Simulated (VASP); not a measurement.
Wanted: the native input for a VASP 6.6.1 run.

- Task: single point
- Functional: PBE
- Potentials or basis: VASP PAW PBE potentials, release 64 (C, Si)
- Cutoff: 520 eV
- k mesh: 2 × 2 × 2
- Occupations: gaussian, width 0.01 eV
- Spin: no spin polarisation
- Dipole correction: no
- Further INCAR settings: LREAL = Auto; ALGO = Normal; EDIFF = 1e-06; NBANDS = 171

The structure of Si31C35 (a cell with a defect) (3C silicon carbide) lies in POSCAR:

```
Si31C35
1.0
    8.7590786849      0.0000000000      0.0000000000
    0.0000000000      8.7590786849      0.0000000000
    0.0000000000      0.0000000000      8.7590786849
C Si
35 31
Direct
    0.0000000000     -0.0768352385      0.0000000000
    0.1517916325      0.1481131634      0.1517916325
    0.1222084571      0.1229942664      0.6279782569
    0.1280504307      0.6176578485      0.1280504307
    0.1247914544      0.6235045884      0.6244573735
    0.6279782569      0.1229942664      0.1222084571
    0.6205241396      0.1249769582      0.6205241396
    0.6244573735      0.6235045884      0.1247914544
    0.6235133517      0.6255074911      0.6235133517
    0.1272664310      0.3783634536      0.3820757788
    0.1246343198      0.3732196399      0.8753656802
    0.1257980300      0.8735894027      0.3746937323
    0.1163697462      0.8527862710      0.8836302538
    0.6256867863      0.3746203588      0.3743132137
    0.6179242212      0.3783634536      0.8727335690
    0.6286508323      0.8748300112      0.3713491677
    0.6253062677      0.8735894027      0.8742019700
    0.3794758604      0.1249769582      0.3794758604
    0.3720217431      0.1229942664      0.8777915429
    0.3764866483      0.6255074911      0.3764866483
    0.3755426265      0.6235045884      0.8752085456
    0.8777915429      0.1229942664      0.3720217431
    0.8482083675      0.1481131634      0.8482083675
    0.8752085456      0.6235045884      0.3755426265
    0.8719495693      0.6176578485      0.8719495693
    0.3820757788      0.3783634536      0.1272664310
    0.3743132137      0.3746203588      0.6256867863
    0.3746937323      0.8735894027      0.1257980300
    0.3713491677      0.8748300112      0.6286508323
    0.8753656802      0.3732196399      0.1246343198
    0.8727335690      0.3783634536      0.6179242212
    0.8836302538      0.8527862710      0.1163697462
    0.8742019700      0.8735894027      0.6253062677
    0.0520794820      0.0735814424      0.0520794820
   -0.0520794820      0.0735814424     -0.0520794820
    0.0000000000     -0.0019445254      0.5000000000
    0.0000000000      0.4979692047      0.0000000000
    0.0000000000      0.5022068784      0.5000000000
    0.5000000000     -0.0019445254      0.0000000000
    0.5000000000     -0.0014376607      0.5000000000
    0.5000000000      0.5022068784      0.0000000000
    0.5000000000      0.4990630133      0.5000000000
    0.0026259774      0.2580417947      0.2586467032
   -0.0026259774      0.2580417947      0.7413532968
    0.0033700461      0.7417579495      0.2520144907
   -0.0033700461      0.7417579495      0.7479855093
    0.5032928873      0.2481847991      0.2505532085
    0.4967071127      0.2481847991      0.7494467915
    0.5014714571      0.7490317874      0.2499807576
    0.4985285429      0.7490317874      0.7500192424
    0.2585382697     -0.0007837226      0.2585382697
    0.2408275453     -0.0040087169      0.7591724547
    0.2534726431      0.4980353760      0.2534726431
    0.2497128023      0.4996785613      0.7502871977
    0.7591724547     -0.0040087169      0.2408275453
    0.7414617303     -0.0007837226      0.7414617303
    0.7502871977      0.4996785613      0.2497128023
    0.7465273569      0.4980353760      0.7465273569
    0.2586467032      0.2580417947      0.0026259774
    0.2505532085      0.2481847991      0.5032928873
    0.2520144907      0.7417579495      0.0033700461
    0.2499807576      0.7490317874      0.5014714571
    0.7413532968      0.2580417947     -0.0026259774
    0.7494467915      0.2481847991      0.4967071127
    0.7479855093      0.7417579495     -0.0033700461
    0.7500192424      0.7490317874      0.4985285429
```

The input as run:

INCAR

```
SYSTEM = Si31C35
  PREC = Accurate
  ENCUT = 520
  EDIFF = 1E-6
  ISMEAR = 0
  SIGMA = 0.01
  LREAL = Auto
  LASPH = .TRUE.
  NELM = 100
  ALGO = Normal
  ISIF = 2
  LWAVE = .FALSE.
  LCHARG = .FALSE.
  GGA = PE
  NBANDS = 171
```

KPOINTS

```
regular mesh
0
G
  2 2 2
  0 0 0
```

Potentials or basis: VASP PAW PBE potentials, release 64 (C, Si).

Launch:

```sh
$ cat potpaw_PBE.64/C/POTCAR potpaw_PBE.64/Si/POTCAR > POTCAR
$ mpirun -np 1 vasp_std > vasp.out
```

It gave:

```yaml
Pressure: 3.7 GPa
Largest_force: 0.086 eV/Å
Band_gap_on_the_k_mesh: 1.08 eV
```

Run time: 20 min on 1 thread of Intel(R) Xeon(R) Platinum 8488C (Sapphire Rapids), with other jobs on the host, peak memory 0.91 GiB.
